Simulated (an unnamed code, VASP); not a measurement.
One calculation of GaN, two programs

Contents of POSCAR:

```
GaN
1.0
    2.2535006075     -2.2535006075      0.0000000000
    2.2535006075      0.0000000000     -2.2535006075
   13.1455704438      6.9482184231      6.9482184231
Ga N
6 6
Direct
    0.6094034733      0.6094034733      0.0624666667
   -0.8211798600     -0.8211798600      0.8958000000
    0.1232868067      0.1232868067      0.2291333333
    0.1510534733      0.1510534733      0.5624666667
   -0.3628298600     -0.3628298600      0.3958000000
   -0.3350631933     -0.3350631933      0.7291333333
    0.2656409733      0.2656409733      0.4374666667
    0.7517576400      0.7517576400      0.2708000000
   -0.2204756933     -0.2204756933      0.6041333333
   -0.1927090267     -0.1927090267      0.9374666667
   -0.7065923600     -0.7065923600      0.7708000000
    0.2378743067      0.2378743067      0.1041333333
```

The input INCAR.step1:

```
SYSTEM = GaN
PREC = Accurate
ENCUT = 520
ISMEAR = 0
SIGMA = 0.05
LREAL = .False.
LASPH = .True.
NELM = 100
NBANDS = 66
GGA = PE
ALGO = Normal
EDIFF = 1E-4
LWAVE = .True.
LCHARG = .False.
```

The input INCAR.step2:

```
SYSTEM = GaN
PREC = Accurate
ENCUT = 520
EDIFF = 1E-6
ISMEAR = 0
SIGMA = 0.05
LREAL = .False.
LASPH = .True.
NELM = 100
ALGO = Normal
ISIF = 2
LWAVE = .False.
LCHARG = .True.
METAGGA = R2SCAN
LMIXTAU = .True.
LELF = .True.
LVHAR = .True.
NBANDS = 66
ISTART = 1
```

Contents of KPOINTS:

```
Automatic mesh
0
Gamma
  10 10 2
  0 0 0
```

Input for the unnamed code:

```yaml
crystal:
  lattice:
    - [2.2535006075, -2.2535006075, 0.0]
    - [2.2535006075, 0.0, -2.2535006075]
    - [13.1455704438, 6.9482184231, 6.9482184231]
  atoms:
    - { symbol: Ga, position: [0.6094034733, 0.6094034733, 0.0624666667] }
    - { symbol: Ga, position: [-0.82117986, -0.82117986, 0.8958] }
    - { symbol: Ga, position: [0.1232868067, 0.1232868067, 0.2291333333] }
    - { symbol: Ga, position: [0.1510534733, 0.1510534733, 0.5624666667] }
    - { symbol: Ga, position: [-0.36282986, -0.36282986, 0.3958] }
    - { symbol: Ga, position: [-0.3350631933, -0.3350631933, 0.7291333333] }
    - { symbol: "N", position: [0.2656409733, 0.2656409733, 0.4374666667] }
    - { symbol: "N", position: [0.75175764, 0.75175764, 0.2708] }
    - { symbol: "N", position: [-0.2204756933, -0.2204756933, 0.6041333333] }
    - { symbol: "N", position: [-0.1927090267, -0.1927090267, 0.9374666667] }
    - { symbol: "N", position: [-0.70659236, -0.70659236, 0.7708] }
    - { symbol: "N", position: [0.2378743067, 0.2378743067, 0.1041333333] }
basis:
  ecutwfc: 500
kpoints:
  mp_grid: { grid: [10, 10, 2] }
hamiltonian:
  xc: r2scan
scf:
  occupations: { method: gaussian, width: 0.05 }
output:
  forces: true
  stress: true
  eigenvalues: true
```

Alike in both runs: task single point; functional r2SCAN; k mesh 10 × 10 × 2; occupations gaussian, width 0.05 eV; no spin polarisation.

|  | VASP | unnamed code |
| --- | --- | --- |
| version | VASP 6.6.1 | unnamed code |
| potentials or method | VASP PAW PBE potentials, release 64 (Ga_d, N), cutoff 520 eV | scalar-relativistic, plane waves, PAW |
| valence electrons in the cell | 108 | 108 |

The unnamed code gave:

```
gap on the k mesh at the Fermi level (eV)                     : 2.02
least direct gap on the mesh (eV)                             : 2.02
pressure (GPa)                                                : -1.5
traceless stress, the component that is largest in VASP (GPa) : -1.79
rms of the force components (eV/Å)                            : 0.181
```

Q: Which values does VASP return?

A: gap on the k mesh at the Fermi level (eV): 2.01; least direct gap on the mesh (eV): 2.01; pressure (GPa): -0.5; traceless stress, the component that is largest in VASP (GPa): -1.82; rms of the force components (eV/Å): 0.178.

VASP's potentials were made for PBE, not for r2SCAN. Atom by atom the forces differ by 0.006 eV/Å (rms over components).

Cost of the runs:

- unnamed code: 58 s of wall time on 2 threads of an Arm Neoverse V1, started by `dft run input.yaml --threads 2 --pin off --max-ram 5120MiB --backend cpu --events-out ev --progress --plain --runs-dir out`.

Each time is that of a single run on a host shared with other jobs, which can slow it. A time includes anything else that the run computed. The unnamed code was a development build.
